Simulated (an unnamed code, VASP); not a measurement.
# TeAs2: VASP beside the unnamed code

```
Te As
1.0
    -3.53843    3.61132    2.92048
     3.60296   -3.63373    3.02563
     3.48399    3.57929   -2.94758
Te As
2 4
Cartesian
  -0.0250 3.6081 1.4784
  0.0467 -0.0437 0.0142
  1.7866 0.0084 2.2342
  1.7579 3.5183 -0.7904
  3.6000 1.7998 0.7373
  0.0549 1.7481 3.7096
```

Change from the starting cell: kmesh displaced: [1, 1, 1] Gamma-centred.

Alike in both runs: task single point; functional PBEsol; k mesh 1 × 1 × 1; occupations gaussian, width 0.1 eV; no spin polarisation.

|  | VASP | unnamed code |
| --- | --- | --- |
| version | VASP 6.6.1 | unnamed code |
| potentials or method | VASP PAW PBE potentials, release 64 (Te, As), cutoff 520 eV | scalar-relativistic, plane waves, PAW |
| valence electrons in the cell | 32 | 92 |

|  | VASP | unnamed code | unnamed code less VASP |
| --- | --- | --- | --- |
| gap on the k mesh at the Fermi level (eV) | 1.95 | 1.95 | +0.002 |
| least direct gap on the mesh (eV) | 1.95 | 1.95 | +0.002 |
| pressure (GPa) | -18.6 | -18.6 | -0.01 |
| traceless stress, the component that is largest in VASP (GPa) | -6.73 | -6.73 | -0.006 |
| rms of the force components (eV/Å) | 0.250 | 0.246 | -0.0034 |

VASP's potentials were made for PBE, not for PBEsol. Atom by atom the forces differ by 0.004 eV/Å (rms over components). VASP's potentials hold 32 valence electrons a cell and the unnamed code's 92, so a difference there can come from the potentials and not from the codes.

The k mesh is coarse, so the values compare programs but aren't converged. Spin-orbit coupling is off throughout.

How long it took:

|  | VASP | unnamed code |
| --- | --- | --- |
| wall time | not given | 1.8 s |
| run on | 1 core | 1 thread |
| processor | Intel Xeon Platinum 8124M (Skylake/Cascade Lake) | virtual AMD Turin (Zen 5) |
| launch command | `mpirun -np 1 vasp_gam > vasp.out` | `dft run input.yaml --threads 1 --pin off --max-ram 2560MiB --backend cpu --events-out ev --progress --plain --runs-dir out` |

Each time is that of a single run on a host shared with other jobs, which can slow it. A run may also have computed things that aren't shown. The unnamed code was a development build.
